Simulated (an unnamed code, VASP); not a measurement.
**Two plane-wave programs on SiO2**

INCAR

```
PREC = Accurate ; ENCUT = 600
EDIFF = 1E-6 ; ISMEAR = 0
SIGMA = 0.05 ; LREAL = F
LASPH = T ; NELM = 120
ALGO = Normal ; ISIF = 2
LWAVE = F ; LCHARG = T
GGA = CA ; LELF = T
LVHAR = T ; NBANDS = 25
GGA_COMPAT = F
```

File KPOINTS:

```
regular mesh
0
Gamma
  6 6 8
```

Contents of POSCAR:

```
SiO2
1.0
    4.1548619926      0.0000000000      0.0000000000
    0.0000000000      4.1548619926      0.0000000000
    0.0000000000      0.0000000000      2.6614337312
Si O
2 4
Direct
    0.5000000000      0.5000000000      0.5000000000
    0.0000000000      0.0000000000      0.0000000000
    0.6944352006      0.7223542988     -0.0435855301
    0.1944352006      0.8055647994      0.5000000000
    0.3055647994      0.3055647994      0.0000000000
    0.8055647994      0.1944352006      0.5000000000
```

Input for the unnamed code:

```yaml
crystal:
  lattice:
    - [4.1548619926, 0.0, 0.0]
    - [0.0, 4.1548619926, 0.0]
    - [0.0, 0.0, 2.6614337312]
  atoms:
    - { symbol: Si, position: [0.5, 0.5, 0.5] }
    - { symbol: Si, position: [0.0, 0.0, 0.0] }
    - { symbol: O, position: [0.6944352006, 0.7223542988, -0.0435855301] }
    - { symbol: O, position: [0.1944352006, 0.8055647994, 0.5] }
    - { symbol: O, position: [0.3055647994, 0.3055647994, 0.0] }
    - { symbol: O, position: [0.8055647994, 0.1944352006, 0.5] }
basis:
  ecutwfc: 420
kpoints:
  mp_grid: { grid: [6, 6, 8] }
hamiltonian:
  xc: lda
  pseudopotentials: { kind: paw, paw: { folder: soft_1 } }
scf:
  occupations: { method: gaussian, width: 0.05 }
output:
  forces: true
  stress: true
  eigenvalues: true
```

Alike in both runs: task single point; functional LDA; k mesh 6 × 6 × 8; occupations gaussian, width 0.05 eV; no spin polarisation.

```csv
,VASP,unnamed code
version,VASP 6.6.1,unnamed code
potentials or method,"VASP PAW LDA potentials, release 64 (Si, O), cutoff 600 eV","scalar-relativistic, plane waves, PAW"
valence electrons in the cell,32,32
```

|  | VASP | unnamed code | unnamed code less VASP |
| --- | --- | --- | --- |
| gap on the k mesh at the Fermi level (eV) | 5.56 | 5.56 | 0.000 |
| least direct gap on the mesh (eV) | 5.56 | 5.56 | 0.000 |
| pressure (GPa) | 0.8 | 0.1 | -0.63 |
| traceless stress, the component that is largest in VASP (GPa) | -2.12 | -1.87 | +0.251 |
| rms of the force components (eV/Å) | 0.869 | 0.865 | -0.0043 |

The unnamed code warns that its potentials were made for another functional, while VASP's fit it. LDA's correlation is that of Perdew and Zunger in VASP and of Perdew and Wang (1992) in the unnamed code. Atom by atom the forces differ by 0.018 eV/Å (rms over components).

Run times:

|  | unnamed code | VASP |
| --- | --- | --- |
| wall time | 19 s | not given |
| run on | 2 threads | 1 core |
| processor | Arm Neoverse N1 | Intel Xeon 8259CL |
| launch command | `dft run input.yaml --threads 2 --pin off --max-ram 4096MiB --backend cpu --events-out ev --progress --plain --runs-dir out` | `mpirun -np 1 vasp_std > vasp.out` |

Each run was timed once on a shared host, so it is rough. A time includes anything else that the run computed. The unnamed code was a development build.
